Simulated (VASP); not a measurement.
# AlN (P6_3mc) in VASP: single point with PBE

Aim: the single point of AlN with PBE.

All numbers are computed with VASP 6.6.1; they aren't measurements. Logs are shortened: lines on timing, memory, paths and dates and some standing lists are left out, and cuts for length are marked.

**1. The cell of the first run**

Symmetry: P6_3mc, No. 186, hexagonal system. Conventional cell: a = 3.112 Å, b = 3.112 Å, c = 4.982 Å, α = 90.00°, β = 90.00°, γ = 120.00°. Within 2.5 Å of Al (site symmetry 3m) lie 4 N at 1.89 to 1.90 Å. Within 2.5 Å of N (site symmetry 3m) lie 4 Al at 1.89 to 1.90 Å.

**2. Single point, PBE**

File INCAR:

```
SYSTEM = AlN
PREC = Accurate
ENCUT = 600
EDIFF = 1E-6
ISMEAR = 0
SIGMA = 0.1
LREAL = .FALSE.
LASPH = .TRUE.
NELM = 120
ALGO = Normal
ISIF = 2
LWAVE = .FALSE.
LCHARG = .FALSE.
GGA = PE
NBANDS = 16
GGA_COMPAT = .FALSE.
```

File KPOINTS:

```
Automatic mesh
0
G
  6 6 4
  0 0 0
```

File POSCAR:

```
AlN
1.0
    3.1120000000      0.0000000000      0.0000000000
   -1.5560000000      2.6950710566      0.0000000000
    0.0000000000      0.0000000000      4.9820000000
Al N
2 2
Direct
    0.3333333333      0.6666666667      0.0000000000
    0.6666666667      0.3333333333      0.5000000000
    0.3333333333      0.6666666667      0.3820000000
    0.6666666667      0.3333333333      0.8820000000
```

Potentials or basis: VASP PAW PBE potentials, release 64 (Al, N).

Started as:

```console
> cat potpaw_PBE.64/Al/POTCAR potpaw_PBE.64/N/POTCAR > POTCAR
> mpirun -np 1 vasp_std > vasp.out
```

OUTCAR:

```text
SYSTEM = AlN
   PREC = Accurate
   ENCUT = 600
   EDIFF = 1E-6
   ISMEAR = 0
   LREAL = .FALSE.
   LASPH = .TRUE.
   NELM = 120
   ISIF = 2
   GGA = PE

 ion  position               nearest neighbor table
   1  0.333  0.667  0.000-   4 1.89   4 1.89   4 1.89   3 1.90   2 3.07   2 3.07   2 3.07   2 3.07
                             2 3.07   2 3.07
   2  0.667  0.333  0.500-   3 1.89   3 1.89   3 1.89   4 1.90   1 3.07   1 3.07   1 3.07   1 3.07
                             1 3.07   1 3.07
   3  0.333  0.667  0.382-   2 1.89   2 1.89   2 1.89   1 1.90
   4  0.667  0.333  0.882-   1 1.89   1 1.89   1 1.89   2 1.90

  LATTYP: Found a hexagonal cell.
 ALAT       =     3.1120000000
 C/A-ratio  =     1.6008997429

  Lattice vectors:

 A1 = (   3.1120000000,   0.0000000000,   0.0000000000)
 A2 = (  -1.5560000000,   2.6950710566,   0.0000000000)
 A3 = (   0.0000000000,   0.0000000000,   4.9820000000)

Analysis of symmetry for initial positions (statically):
=====================================================================
 Subroutine PRICEL returns:
 Original cell was already a primitive cell.

 Routine SETGRP: Setting up the symmetry group for a
 hexagonal supercell.

 Subroutine GETGRP returns: Found 12 space group operations
 (whereof  6 operations were pure point group operations)
 out of a pool of 24 trial point group operations.

The static configuration has the point symmetry C_3v.
 The point group associated with its full space group is C_6v.

Analysis of symmetry for dynamics (positions and initial velocities):
=====================================================================
 Subroutine PRICEL returns:
 Original cell was already a primitive cell.

 Routine SETGRP: Setting up the symmetry group for a
 hexagonal supercell.

 Subroutine GETGRP returns: Found 12 space group operations
 (whereof  6 operations were pure point group operations)
 out of a pool of 24 trial point group operations.

The dynamic configuration has the point symmetry C_3v.
 The point group associated with its full space group is C_6v.

 Subroutine INISYM returns: Found 12 space group operations
 (whereof  6 operations are pure point group operations),
 and found     1 'primitive' translations

----------------------------------------------------------------------------------------

                                     Primitive cell

  volume of cell :      41.7843

  direct lattice vectors                    reciprocal lattice vectors
     3.112000000  0.000000000  0.000000000     0.321336761  0.185523865  0.000000000
    -1.556000000  2.695071057  0.000000000     0.000000000  0.371047731  0.000000000
     0.000000000  0.000000000  4.982000000     0.000000000  0.000000000  0.200722601

  length of vectors
     3.112000000  3.112000000  4.982000000     0.371047731  0.371047731  0.200722601

  position of ions in fractional coordinates (direct lattice)
     0.333333333  0.666666667  0.000000000
     0.666666667  0.333333333  0.500000000
     0.333333333  0.666666667  0.382000000
     0.666666667  0.333333333  0.882000000

  ion indices of the primitive-cell ions
   primitive index   ion index
                 1           1
                 2           2
                 3           3
                 4           4

----------------------------------------------------------------------------------------

 KPOINTS: Automatic mesh

Automatic generation of k-mesh.
 Grid dimensions read from file:
 generate k-points for:    6    6    4

 Generating k-lattice:

  Cartesian coordinates                     Fractional coordinates (reciprocal lattice)
     0.053556127  0.030920644  0.000000000     0.166666667  0.000000000  0.000000000
     0.000000000  0.061841288  0.000000000     0.000000000  0.166666667  0.000000000
     0.000000000  0.000000000  0.050180650     0.000000000  0.000000000  0.250000000

  Length of vectors
     0.061841288  0.061841288  0.050180650

  Shift w.r.t. Gamma in fractional coordinates (k-lattice)
     0.000000000  0.000000000  0.000000000

 Subroutine IBZKPT returns following result:
 ===========================================

 Found     21 irreducible k-points:

 Following reciprocal coordinates:
            Coordinates               Weight
  0.000000  0.000000  0.000000      1.000000
  0.166667 -0.000000  0.000000      6.000000
  0.333333 -0.000000  0.000000      6.000000
  0.500000 -0.000000  0.000000      3.000000
  0.166667  0.166667  0.000000      6.000000
  0.333333  0.166667  0.000000     12.000000
[... 13 lines left out ...]
  0.333333  0.166667  0.500000     12.000000
  0.333333  0.333333  0.500000      2.000000
   k-points           NKPTS =     21   k-points in BZ     NKDIM =     21   number of bands    NBANDS=     16
   number of dos      NEDOS =    301   number of ions     NIONS =      4
   total plane-waves  NPLWV =  31360
   dimension x,y,z NGX =    28 NGY =   28 NGZ =   40
   dimension x,y,z NGXF=    56 NGYF=   56 NGZF=   80
   ions per type =               2   2
   NGX,Y,Z   is equivalent  to a cutoff of  14.96, 14.96, 13.35 a.u.
   NGXF,Y,Z  is equivalent  to a cutoff of  29.92, 29.92, 26.70 a.u.
 SYSTEM =  AlN
   PREC   = accura    normal or accurate (medium, high low for compatibility)
   ISTART =      0    job   : 0-new  1-cont  2-samecut
   ICHARG =      2    charge: 1-file 2-atom 10-const
   ISPIN  =      1    spin polarized calculation?
   LNONCOLLINEAR =      F non collinear calculations
   LSORBIT =      F    spin-orbit coupling
   LASPH  =      T    aspherical Exc in radial PAW
   ENCUT  =  600.0 eV  44.10 Ry    6.64 a.u.   6.22  6.22  9.95*2*pi/ulx,y,z
   NELM   =    120;   NELMIN=  2; NELMDL= -5     # of ELM steps
   EDIFF  = 0.1E-05   stopping-criterion for ELM
   LREAL  =      F    real-space projection
[... 7 lines left out ...]
   TEBEG  =    0.0;   TEEND  =   0.0 temperature during run
   PSTRESS=    0.0 pullay stress
   NELECT =      16.0000    total number of electrons
   NUPDOWN=      -1.0000    fix difference up-down
   EMIN   =  10.00;   EMAX   =-10.00  energy-range for DOS
   EFERMI =   0.00;   METHOD = LEGACY
   ISMEAR =     0;   SIGMA  =   0.10  broadening in eV -4-tet -1-fermi 0-gaus
   EFERMI_NEDOS =   21; number of points for ismear=-14 and -15
   IALGO  =     38    algorithm
   IMIX   =      4    mixing-type and parameters
     AMIX     =   0.40;   BMIX     =  1.00
     AMIX_MAG =   1.60;   BMIX_MAG =  1.00
  volume/ion in A,a.u.               =      10.45        70.49
  Fermi-wavevector in a.u.,A,eV,Ry     =   1.188804  2.246514 19.228506  1.413255
  Thomas-Fermi vector in A             =   2.324926
   LORBIT       =      0    0 simple, 1 ext, 2 COOP (PROOUT), +10 PAW based schemes
   GGA     = PE    functional components
   LHFCALC =     F    Hartree Fock is set to
   AEXX    =    0.0000 exact exchange contribution
   IVDW    =     0    specifies the selected vdW correction
   LEPSILON=     F    determine dielectric tensor
   LRPA    =     F    only Hartree local field effects (RPA)
 non-spin polarized calculation
 Gauss-broadening in eV      SIGMA  =   0.10
  energy-cutoff  :      600.00
  volume of cell :       41.78
 maximum number of plane-waves:      1412
 NGX is ok and might be reduce to    28

 number of electron      15.9999999 magnetization

 Free energy of the ion-electron system (eV)
  ---------------------------------------------------
  ext. energy  EPLUGINS =         0.00000000
  ---------------------------------------------------
  free energy    TOTEN  =       -29.77390831 eV

  energy without entropy =      -29.77390831  energy(sigma->0) =      -29.77390831

 E-fermi :   6.6105     XC(G=0): -10.9087

 val. band max:        6.1567826587   @ k =   0.0000   0.0000   0.0000
 cond. band min:      10.3554723852   @ k =   0.0000   0.0000   0.0000
 fundamental gap:      4.1986897265
 Fermi energy:         6.6104608617

 k-point     1 :       0.0000    0.0000    0.0000
  band No.  band energies     occupation
      1      -9.0361      2.00000
      2      -6.8900      2.00000
      3       0.1606      2.00000
      4       5.2826      2.00000
      5       5.2826      2.00000
      6       5.9335      2.00000
[... 8 lines left out ...]
     15      19.2812      0.00000
     16      19.2812      0.00000

 k-point     2 :       0.1667   -0.0000    0.0000
  band No.  band energies     occupation
      1      -8.6896      2.00000
      2      -6.7027      2.00000
      3       0.5764      2.00000
      4       3.8665      2.00000
      5       4.6476      2.00000
      6       4.8916      2.00000
[... 8 lines left out ...]
     15      18.5022      0.00000
     16      18.9448      0.00000

 k-point     3 :       0.3333   -0.0000    0.0000
  band No.  band energies     occupation
      1      -7.7954      2.00000
      2      -6.3707      2.00000
      3       1.6439      2.00000
      4       1.7291      2.00000
      5       2.8259      2.00000
      6       4.3031      2.00000
[... 8 lines left out ...]
     15      18.2358      0.00000
     16      20.5403      0.00000

 k-point     4 :       0.5000   -0.0000    0.0000
  band No.  band energies     occupation
      1      -7.0721      2.00000
      2      -6.3772      2.00000
      3       0.7005      2.00000
      4       1.9837      2.00000
      5       2.8091      2.00000
      6       4.0577      2.00000
[... 8 lines left out ...]
     15      18.9627      0.00000
     16      21.2822      0.00000
[... 267 lines left out ...]
 k-point    19 :       0.1667    0.1667    0.5000
  band No.  band energies     occupation
      1      -7.3408      2.00000
      2      -7.3408      2.00000
      3       1.9377      2.00000
      4       1.9377      2.00000
      5       4.3175      2.00000
      6       4.3175      2.00000
[... 8 lines left out ...]
     15      19.0894      0.00000
     16      19.0894      0.00000

 k-point    20 :       0.3333    0.1667    0.5000
  band No.  band energies     occupation
      1      -6.7188      2.00000
      2      -6.7188      2.00000
      3       0.9943      2.00000
      4       0.9943      2.00000
      5       3.5228      2.00000
      6       3.5228      2.00000
[... 8 lines left out ...]
     15      19.6031      0.00000
     16      19.6031      0.00000

 k-point    21 :       0.3333    0.3333    0.5000
  band No.  band energies     occupation
      1      -6.4941      2.00000
      2      -6.4941      2.00000
      3       1.3134      2.00000
      4       1.3134      2.00000
      5       2.2891      2.00000
      6       2.2891      2.00000
[... 8 lines left out ...]
     15      19.9704      0.00000
     16      19.9704      0.00000

------------------------ aborting loop because EDIFF is reached ----------------------------------------

  FORCE on cell =-STRESS in cart. coord.  units (eV):
  Direction    XX          YY          ZZ          XY          YZ          ZX
  --------------------------------------------------------------------------------------
  -------------------------------------------------------------------------------------
  Total        0.8839448      0.8839448      0.8871803      0.0000000      0.0000000     -0.0000000
  in kB       33.8939511     33.8939511     34.0180122      0.0000000      0.0000000     -0.0000000
  external PRESSURE =      33.9353048 kB  Pullay stress =       0.0000000 kB

 VOLUME and BASIS-vectors are now :
 -----------------------------------------------------------------------------
  energy-cutoff  :      600.00
  volume of cell :       41.78
      direct lattice vectors                 reciprocal lattice vectors
     3.112000000  0.000000000  0.000000000     0.321336761  0.185523865  0.000000000
    -1.556000000  2.695071057  0.000000000     0.000000000  0.371047731  0.000000000
     0.000000000  0.000000000  4.982000000     0.000000000  0.000000000  0.200722601

 POSITION                                       TOTAL-FORCE (eV/Angst)
 -----------------------------------------------------------------------------------
     -0.00000      1.79671      0.00000         0.000000     -0.000000      0.005255
      1.55600      0.89836      2.49100         0.000000      0.000000      0.005255
     -0.00000      1.79671      1.90312         0.000000     -0.000000     -0.005255
      1.55600      0.89836      4.39412        -0.000000      0.000000     -0.005255
 -----------------------------------------------------------------------------------
    total drift:                               -0.000000      0.000000      0.000562

  FREE ENERGIE OF THE ION-ELECTRON SYSTEM (eV)
  ---------------------------------------------------
  free  energy   TOTEN  =       -29.7739083135 eV

  energy  without entropy=      -29.7739083135  energy(sigma->0) =      -29.77390831
```

Wall time 18 s (1 thread of AMD EPYC (Zen 3), shared host); peak memory 0.14 GiB.

Results:

| Item | Value |
| --- | --- |
| Free energy | -29.7739 eV |
| Pressure | 3.4 GPa |
| Largest force | 0.005 eV/Å |
| Band gap on the k mesh | 4.20 eV |

Forces on the atoms (eV/Å):
```
Al   0.000  0.000  0.005
Al   0.000  0.000  0.005
N    0.000  0.000 -0.005
N    0.000  0.000 -0.005
```

Caveat: the cell stands under pressure.
